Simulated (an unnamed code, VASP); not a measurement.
Two plane-wave programs on Tl

Contents of INCAR:

```
PREC = Accurate
ENCUT = 600
EDIFF = 1E-6
ISMEAR = -1
SIGMA = 0.1
LREAL = F
LASPH = T
NELM = 100
ALGO = Normal
ISIF = 3
LWAVE = F
LCHARG = F
GGA = PS
IBRION = 2
NSW = 80
EDIFFG = -0.01
```

KPOINTS

```
regular mesh
0
Gamma
  7 7 10
```

The input POSCAR:

```
Tl
1.0
    5.4111348334      0.0000000000      0.0000000000
   -2.7055674167      4.6861802290      0.0000000000
    0.0000000000      0.0000000000      3.3170256529
Tl
3
Direct
    0.0000000000      0.0000000000      0.0000000000
    0.3333333333      0.6666666667      0.5000000000
    0.6666666667      0.3333333333      0.5000000000
```

Input for the unnamed code:

```yaml
crystal:
  lattice:
    - [5.4111348334, 0.0, 0.0]
    - [-2.7055674167, 4.686180229, 0.0]
    - [0.0, 0.0, 3.3170256529]
  atoms:
    - { symbol: Tl, position: [0.0, 0.0, 0.0] }
    - { symbol: Tl, position: [0.3333333333, 0.6666666667, 0.5] }
    - { symbol: Tl, position: [0.6666666667, 0.3333333333, 0.5] }
hamiltonian:
  xc: pbesol
  pseudopotentials:
    kind: paw
    paw:
      Tl: "pseudopotentials/Tl.paw"
basis:
  ecutwfc: 420
  fft_grid_basis: typed
kpoints:
  mp_grid: { grid: [7, 7, 10], shift: [0, 0, 0] }
magnetization:
  spin_polarized: false
scf:
  occupations: { method: fermi_dirac, width: 0.1 }
relax:
  max_steps: 60
  f_tol: 0.01
  cell: {}
```

Alike in both runs: task relaxation of cell and atoms; functional PBEsol; k mesh 7 × 7 × 10; occupations fermi-dirac, width 0.1 eV; no spin polarisation.

|  | VASP | unnamed code |
| --- | --- | --- |
| version | VASP 6.6.1 | unnamed code |
| potentials or method | VASP PAW PBE potentials, release 64 (Tl_d) | plane waves (420 eV) with PAW, scalar-relativistic |
| plane-wave cutoff (eV) | 600 | 420 |
| valence electrons in the cell | 39 | 39 |

```csv
,VASP,unnamed code,unnamed code less VASP
relaxed volume (Å³/atom),28.76,28.77,+0.017
relaxed length of the cell vector where the two differ most in proportion (Å),5.448,5.449,+0.0011
```

VASP's potentials were made for PBE, not for PBEsol, and the unnamed code warns of the same on its side.

Neither program's run includes spin-orbit coupling.

How long it took:

- unnamed code: 7 s of wall time on 2 threads of an Arm Neoverse V2.

Each time is that of a single run on a host shared with other jobs, which can slow it. The unnamed code's time covers its whole relaxation, of 4 steps. The unnamed code was a development build. These times show the scale of the cost.
